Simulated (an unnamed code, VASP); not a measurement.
In3H in VASP and in the unnamed code

```
CELL_PARAMETERS angstrom
4.34518 0.00000 0.00000
0.00000 4.34518 0.00000
0.00000 0.00000 4.34518
ATOMIC_POSITIONS crystal
In 0.00000 0.50000 0.50000
In 0.50000 0.00000 0.50000
In 0.50000 0.50000 0.00000
H 0.00000 0.00000 0.00000
```

Alike in both runs: task single point; functional PBE; k mesh 4 × 4 × 4; no spin polarisation.

|  | VASP | unnamed code |
| --- | --- | --- |
| version | VASP 6.6.1 | unnamed code |
| potentials or method | VASP PAW PBE potentials, release 64 (In_d, H) | PAW plane waves |
| plane-wave cutoff (eV) | 500 | 420 |
| occupations | fermi-dirac, width 0.1 eV | fermi-dirac |
| valence electrons in the cell | 40 | 40 |

```tsv
	VASP	unnamed code	unnamed code less VASP
gap on the k mesh at the Fermi level (eV)	none	none	-
pressure (GPa)	5.5	5.5	+0.02
```

A gap of «none» marks a metal or a gap that the smearing closes.

The k mesh is coarse, so the values compare programs but aren't converged.

How long it took:

|  | VASP | unnamed code |
| --- | --- | --- |
| wall time | not given | 1.1 s |
| run on | 1 core | 1 thread |
| processor | Intel Xeon Platinum 8259CL (Skylake/Cascade Lake) | Arm Neoverse V2 |
| launch command | `mpirun -np 1 vasp_std > vasp.out` | `dft run input.yaml --threads 1 --pin off --max-ram 2560MiB --backend cpu --events-out ev --progress --plain --runs-dir out` |

Each run was timed once on a shared host, so it is rough. A run may also have computed things that aren't shown. The unnamed code was a development build.
